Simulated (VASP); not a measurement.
## TePtS: single point with PBE

TePtS, a slab with vacuum:

```
Pt S Te
1.0
     3.77339    0.00000    0.00000
    -1.88669    3.26785    0.00000
     0.00000    0.00000   30.10577
Pt S Te
1 1 1
Direct
  0.00000 0.00000 0.30152
  0.33333 0.66667 0.34150
  0.66667 0.33333 0.25382
```

```json
{
  "Program": "VASP 6.6.1",
  "Task": "single point",
  "Functional": "PBE",
  "Potentials or basis": "VASP PAW PBE potentials, release 64 (Pt, S, Te)",
  "Cutoff": "520 eV",
  "k mesh": "6 × 6 × 1",
  "Occupations": "gaussian, width 0.01 eV",
  "Spin": "no spin polarisation",
  "Dipole correction": "yes",
  "Further INCAR settings": "ALGO = Normal; EDIFF = 1e-07; NBANDS = 18"
}
```

```yaml
Largest_force: 0.202 eV/Å
Band_gap_on_the_k_mesh: 0.96 eV (least direct gap 1.51 eV)
```

Forces in eV/Å, atoms in the order of the input:
```
Pt   0.000  0.000  0.198
S    0.000  0.000  0.004
Te   0.000  0.000 -0.202
```

Levels at points of the mesh, in eV from the valence-band top:
| k point | band 8 | band 9 | band 10 | band 11 | band 12 | band 13 | band 14 | band 15 |
| --- | --- | --- | --- | --- | --- | --- | --- | --- |
| (0.00, 0.00, 0.00) | -1.66 | -0.45 | -0.01 | -0.01 | 2.96 | 2.96 | 3.97 | 4.93 |
| (0.50, 0.00, 0.00) | -2.53 | -2.18 | -1.86 | -1.35 | 2.18 | 2.55 | 4.04 | 5.70 |

Wall time 2.2 min on 1 thread of Intel Xeon 8259CL, on a shared host, peak memory 0.46 GiB.

Caveat: spin-orbit coupling is left out, which moves the levels of the heavy elements.
